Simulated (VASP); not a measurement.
# LiCl (R-3m) in VASP: notebook, part 2 of 2

VASP 6.6.1.

## 3. Single point, PBE

This run uses another cell than the first one, of 25.30 Å³/atom.

File INCAR:

```
PREC = Accurate ; ENCUT = 520
EDIFF = 1E-6 ; ISMEAR = 0
SIGMA = 0.01 ; LREAL = False
LASPH = True ; NELM = 80
ALGO = Normal ; ISIF = 2
LWAVE = False ; LCHARG = False
GGA = PE ; NBANDS = 18
```

File KPOINTS:

```
regular mesh
0
Gamma
  6 6 6
```

File POSCAR:

```
LiCl
1.0
    2.0210171477      1.1668347943      7.1510220907
   -2.0210171477      1.1668347943      7.1510220907
    0.0000000000     -2.3336695885      7.1510220907
Li Cl
2 2
Direct
    0.8830248662      0.8830248662      0.8830248662
    0.1169751338      0.1169751338      0.1169751338
    0.2326958918      0.2326958918      0.2326958918
    0.7673041082      0.7673041082      0.7673041082
```

Potentials or basis: VASP PAW PBE potentials, release 64 (Li_sv, Cl).

Launch:

```console
$ cat potpaw_PBE.64/Li_sv/POTCAR potpaw_PBE.64/Cl/POTCAR > POTCAR
$ mpirun -np 1 vasp_std > vasp.out
```

OUTCAR:

```text
PREC = Accurate
   ENCUT = 520
   EDIFF = 1E-6
   ISMEAR = 0
   LREAL = False
   LASPH = True
   NELM = 80
   ISIF = 2
   GGA = PE

 ion  position               nearest neighbor table
   1  0.883  0.883  0.883-   3 2.36   3 2.36   3 2.36   4 2.48
   2  0.117  0.117  0.117-   4 2.36   4 2.36   4 2.36   3 2.48
   3  0.233  0.233  0.233-   1 2.36   1 2.36   1 2.36   2 2.48
   4  0.767  0.767  0.767-   2 2.36   2 2.36   2 2.36   1 2.48

  LATTYP: Found a trigonal (rhomboedric) cell.
 ALAT       =     7.5221759279
 COS(alpha) =     0.8556279845

  Lattice vectors:

 A1 = (   2.0210171477,   1.1668347943,   7.1510220907)
 A2 = (  -2.0210171477,   1.1668347943,   7.1510220907)
 A3 = (   0.0000000000,  -2.3336695885,   7.1510220907)

Analysis of symmetry for initial positions (statically):
=====================================================================
 Subroutine PRICEL returns:
 Original cell was already a primitive cell.

 Routine SETGRP: Setting up the symmetry group for a
 trigonal (rhombohedral) supercell.

 Subroutine GETGRP returns: Found 12 space group operations
[... 168 lines left out ...]

 E-fermi :  -2.2127     XC(G=0):  -6.7228

 val. band max:       -2.3393033778   @ k =   0.1667  -0.0000   0.0000
 cond. band min:       3.4178094935   @ k =   0.0000   0.0000   0.0000
 fundamental gap:      5.7571128713
 Fermi energy:        -2.2126820784

 k-point     1 :       0.0000    0.0000    0.0000
  band No.  band energies     occupation
      1     -45.3777      2.00000
      2     -45.3706      2.00000
      3     -15.0162      2.00000
      4     -14.7175      2.00000
      5      -4.0486      2.00000
      6      -2.9453      2.00000
[... 481 lines left out ...]
      5      -4.1006      2.00000
      6      -3.7776      2.00000
[... 10 lines left out ...]
     17       9.1505      0.00000
     18       9.3545      0.00000

 [... further k-points ...]

------------------------ aborting loop because EDIFF is reached ----------------------------------------

  FORCE on cell =-STRESS in cart. coord.  units (eV):
  Direction    XX          YY          ZZ          XY          YZ          ZX
  --------------------------------------------------------------------------------------
  -------------------------------------------------------------------------------------
  Total       -0.0423632     -0.0423632     -0.0489649      0.0000000     -0.0000000      0.0000000
  in kB       -0.6708109     -0.6708109     -0.7753479      0.0000000     -0.0000000      0.0000000
  external PRESSURE =      -0.7056566 kB  Pullay stress =       0.0000000 kB

 VOLUME and BASIS-vectors are now :
 -----------------------------------------------------------------------------
  energy-cutoff  :      520.00
  volume of cell :      101.18
      direct lattice vectors                 reciprocal lattice vectors
     2.021017148  1.166834794  7.151022091     0.247400177  0.142836559  0.046613383
    -2.021017148  1.166834794  7.151022091    -0.247400177  0.142836559  0.046613383
     0.000000000 -2.333669588  7.151022091     0.000000000 -0.285673118  0.046613383

 POSITION                                       TOTAL-FORCE (eV/Angst)
 -----------------------------------------------------------------------------------
      0.00000      0.00000     18.94359         0.000000     -0.000000     -0.002145
      0.00000      0.00000      2.50948         0.000000      0.000000      0.002145
      0.00000      0.00000      4.99204         0.000000     -0.000000     -0.000461
      0.00000      0.00000     16.46103         0.000000      0.000000      0.000461
 -----------------------------------------------------------------------------------
    total drift:                               -0.000000      0.000000      0.000000

  FREE ENERGIE OF THE ION-ELECTRON SYSTEM (eV)
  ---------------------------------------------------
  free  energy   TOTEN  =       -14.7247793421 eV

  energy  without entropy=      -14.7247793421  energy(sigma->0) =      -14.72477934
```

stdout:

```text
POSCAR found type information on POSCAR LiCl
 POSCAR found :  2 types and       4 ions
 scaLAPACK will be used
 LDA part: xc-table for (Slater+PW92), standard interpolation
 POSCAR, INCAR and KPOINTS ok, starting setup
 FFT: planning ... GRIDC
 FFT: planning ... GRID_SOFT
 FFT: planning ... GRID
 WAVECAR not read
 entering main loop
```

Run time: 64 s. Hardware: 1 thread of Intel Xeon 6975P-C (Granite Rapids), shared host; peak memory 0.41 GiB.

What came out:

| Item | Value |
| --- | --- |
| Free energy | -14.7248 eV |
| Band gap on the k mesh | 5.76 eV (least direct gap 5.79 eV) |

Forces on the atoms (eV/Å):
```
Li   0.000  0.000 -0.002
Li   0.000  0.000  0.002
Cl   0.000  0.000  0.000
Cl   0.000  0.000  0.000
```

Caveat: the cutoff is under 1.25 times the usual one of these potentials, so pressure, stress and relaxed cells hold a basis-set (Pulay) error.

## 4. Relaxation of cell and atoms, PBE

This run uses another cell than the first one, of 25.18 Å³/atom.

File INCAR:

```
PREC = Accurate ; ENCUT = 600
EDIFF = 1E-7 ; ISMEAR = 0
SIGMA = 0.01 ; LREAL = F
LASPH = T ; NELM = 80
ALGO = Normal ; ISIF = 3
LWAVE = F ; LCHARG = F
GGA = PE ; IBRION = 2
NSW = 80 ; EDIFFG = -0.001
```

File KPOINTS:

```
Automatic mesh
0
Gamma
  6 6 6
```

File POSCAR:

```
LiCl
1.0
    2.0205536099      1.1665671706      7.1220712216
   -2.0205536099      1.1665671706      7.1220712216
    0.0000000000     -2.3331343412      7.1220712216
Li Cl
2 2
Direct
    0.8832005636      0.8832005636      0.8832005636
    0.1167994364      0.1167994364      0.1167994364
    0.2329510365      0.2329510365      0.2329510365
    0.7670489635      0.7670489635      0.7670489635
```

Launch:

```console
$ cat potpaw_PBE.64/Li_sv/POTCAR potpaw_PBE.64/Cl/POTCAR > POTCAR
$ mpirun -np 1 vasp_std > vasp.out
```

Run time: 17 min. Hardware: 1 thread of Intel Xeon 6975P-C (Granite Rapids), shared host; peak memory 0.52 GiB.

Results (log left out):

```yaml
Free_energy: -14.7253 eV
Relaxed_volume: 24.32 Å³/atom
Relaxed_cell: a = 7.271 Å, b = 7.271 Å, c = 7.271 Å, α = 32.24°, β = 32.24°, γ = 32.24°
Space_group_after_relaxing_to_0.1_Å: R-3m (No. 166)
Energy_gained_by_relaxing: 0.2 meV/atom
Ionic_steps: 29
Pressure_after_relaxing: 0.0 GPa
Band_gap_on_the_k_mesh: 5.76 eV (least direct gap 5.76 eV)
```

The path:
```csv
step,energy change (eV),largest force (eV/Å),pressure (GPa),volume (Å³)
1,0.0000,0.0027,-0.05,100.73
2,0.0000,0.0042,-0.03,100.62
3,0.0000,0.0102,0.01,100.41
4,-0.0001,0.0101,0.01,100.36
5,-0.0001,0.0099,0.01,100.21
6,-0.0002,0.0097,0.02,99.90
7,-0.0002,0.0090,-0.01,99.94
8,-0.0002,0.0084,-0.03,99.97
9,-0.0002,0.0074,-0.03,99.89
10,-0.0003,0.0053,-0.03,99.65
11,-0.0004,0.0101,-0.01,99.17
12,-0.0004,0.0085,-0.01,99.07
13,-0.0005,0.0041,0.01,98.76
14,-0.0005,0.0085,0.04,98.14
15,-0.0006,0.0061,0.00,98.13
16,-0.0006,0.0044,-0.02,98.12
17,-0.0006,0.0040,-0.02,98.02
18,-0.0006,0.0031,-0.01,97.72
19,-0.0006,0.0086,-0.01,97.12
20,-0.0007,0.0040,-0.01,97.48
21,-0.0007,0.0032,0.01,97.27
22,-0.0007,0.0033,0.01,97.32
23,-0.0007,0.0022,0.00,97.35
24,-0.0007,0.0020,-0.01,97.35
25,-0.0007,0.0012,0.00,97.32
26,-0.0007,0.0007,0.00,97.29
27,-0.0007,0.0020,0.00,97.26
28,-0.0007,0.0015,0.00,97.26
29,-0.0007,0.0007,0.00,97.27
```

Final structure:
```xyz
4
Lattice="2.0191 1.1657 6.8876 -2.0191 1.1657 6.8876 0.0000 -2.3315 6.8876" Properties=species:S:1:pos:R:3 pbc="T T T"
Li    0.0000    0.0000   18.2802
Li    0.0000    0.0000    2.3825
Cl    0.0000    0.0000    4.8600
Cl    0.0000    0.0000   15.8026
```

Levels at points of the mesh, in eV from the valence-band top:
```tsv
k point	band 7	band 8	band 9	band 10	band 11	band 12	band 13	band 14
(0.00, 0.00, 0.00)	-0.64	-0.28	-0.28	-0.01	5.76	8.27	9.53	9.53
(0.50, 0.00, 0.00)	-1.09	-0.78	-0.56	-0.39	7.45	8.37	9.11	9.69
(0.50, 0.50, 0.00)	-1.12	-0.70	-0.53	-0.22	6.87	8.08	8.98	9.98
(0.50, 0.50, 0.50)	-0.63	-0.39	-0.30	-0.30	6.84	6.98	9.62	9.62
```

Caveat: the cutoff is under 1.25 times the usual one of these potentials, so pressure, stress and relaxed cells hold a basis-set (Pulay) error. A k mesh can miss the band edges.

## 5. Relaxation of cell and atoms, PBE (atoms taken out)

File INCAR:

```
SYSTEM = LiCl
PREC = Accurate ; ENCUT = 600
EDIFF = 1E-6 ; ISMEAR = 0
SIGMA = 0.1 ; LREAL = .False.
LASPH = .True. ; NELM = 60
ALGO = Normal ; ISIF = 3
LWAVE = .False. ; LCHARG = .False.
GGA = PE ; IBRION = 2
NSW = 90 ; EDIFFG = -0.04
```

File KPOINTS:

```
regular mesh
0
Gamma
  6 6 6
  0 0 0
```

File POSCAR:

```
LiCl
1.0
    2.0820662800      1.2020815300      6.8000000000
   -2.0820662800      1.2020815300      6.8000000000
    0.0000000000     -2.4041630600      6.8000000000
Li Cl
2 2
Direct
    0.8750000000      0.8750000000      0.8750000000
    0.1250000000      0.1250000000      0.1250000000
    0.2500000000      0.2500000000      0.2500000000
    0.7500000000      0.7500000000      0.7500000000
```

Launch:

```console
$ cat potpaw_PBE.64/Li_sv/POTCAR potpaw_PBE.64/Cl/POTCAR > POTCAR
$ mpirun -np 1 vasp_std > vasp.out
```

It took 6.6 min on 1 thread of Intel Xeon 6975P-C (Granite Rapids), shared host; peak memory 0.54 GiB.

It converged, with:

* Free energy: -14.7232 eV
* Relaxed volume: 23.03 Å³/atom
* Relaxed cell: a = 6.929 Å, b = 6.929 Å, c = 6.929 Å, α = 33.88°, β = 33.88°, γ = 33.88°
* Space group after relaxing (to 0.1 Å): R-3m (No. 166)
* Energy gained by relaxing: 119.0 meV/atom
* Ionic steps: 11
* Pressure after relaxing: 0.0 GPa
* Largest force after relaxing: 0.022 eV/Å
* Band gap on the k mesh: 5.70 eV

Forces on the atoms (eV/Å):
```
Li   0.000  0.000 -0.014
Li   0.000  0.000  0.014
Cl   0.000  0.000 -0.022
Cl   0.000  0.000  0.022
```

Stress tensor (GPa, compression positive):
```
-0.02  0.00  0.00
 0.00 -0.02  0.00
 0.00  0.00  0.05
```

Step by step:
```csv
step,energy change (eV),largest force (eV/Å),pressure (GPa),volume (Å³)
1,0.0000,1.1312,-3.18,102.11
2,-0.2491,0.7321,-1.82,94.80
3,-0.3616,0.5268,0.99,85.93
4,-0.3628,0.5122,0.67,86.70
5,-0.4008,0.3840,0.56,87.30
6,-0.4614,0.1023,0.44,89.09
7,-0.4674,0.0812,0.45,89.74
8,-0.4679,0.0714,0.46,89.99
9,-0.4748,0.0711,-0.07,92.16
10,-0.4749,0.0707,-0.14,92.46
11,-0.4760,0.0216,0.00,92.14
```

Final structure:
```xyz
4
Lattice="2.0190 1.1657 6.5251 -2.0190 1.1657 6.5251 0.0000 -2.3313 6.5251" Properties=species:S:1:pos:R:3 pbc="T T T"
Li    0.0000    0.0000   17.3773
Li    0.0000    0.0000    2.1981
Cl    0.0000    0.0000    4.6824
Cl    0.0000    0.0000   14.8930
```

Levels at points of the mesh, in eV from the valence-band top:
```csv
k point,band 7,band 8,band 9,band 10,band 11,band 12,band 13,band 14
"(0.00, 0.00, 0.00)",-0.73,-0.36,-0.36,0.00,5.70,8.28,9.41,9.79
"(0.50, 0.00, 0.00)",-1.16,-0.89,-0.67,-0.54,7.44,8.21,9.17,9.84
"(0.50, 0.50, 0.00)",-1.21,-0.74,-0.60,-0.25,6.69,7.98,8.93,10.14
"(0.50, 0.50, 0.50)",-0.70,-0.57,-0.39,-0.39,6.90,7.05,9.56,9.90
```

Caveat: the cell differs from its parent crystal (atoms taken out); the cutoff is under 1.25 times the usual one of these potentials, so pressure, stress and relaxed cells hold a basis-set (Pulay) error.

## 6. Overview

```tsv
task	cell	cutoff (eV)	smearing	gap on the mesh (eV)	pressure (GPa)	relaxed volume (Å³/atom)	largest force (eV/Å)
single point	a = 7.148 Å, angles 32.9°, 4 atoms, atomic positions A	520	gaussian 0.1 eV	5.75	-	-	0.04
single point	a = 7.522 Å, angles 31.2°, 4 atoms, atomic positions B	520	gaussian 0.01 eV	5.76	-	-	-
relaxation of cell and atoms	relaxed from a = 7.494 Å, angles 31.3°, 4 atoms, atomic positions C	600	gaussian 0.01 eV	5.76	0.0	24.32	-
relaxation of cell and atoms	relaxed from a = 7.212 Å, angles 33.6°, 4 atoms, atomic positions D	600	gaussian 0.1 eV	5.70	0.0	23.03	0.02
```

Alike in all rows: level PBE; potentials or basis VASP PAW PBE potentials, release 64 (Li_sv, Cl); no spin polarisation; k mesh 6 × 6 × 6.

Caveats: the cutoff is under 1.25 times the usual one of these potentials, so pressure, stress and relaxed cells hold a basis-set (Pulay) error.

Absolute energies hang on the potentials; compare differences alone.
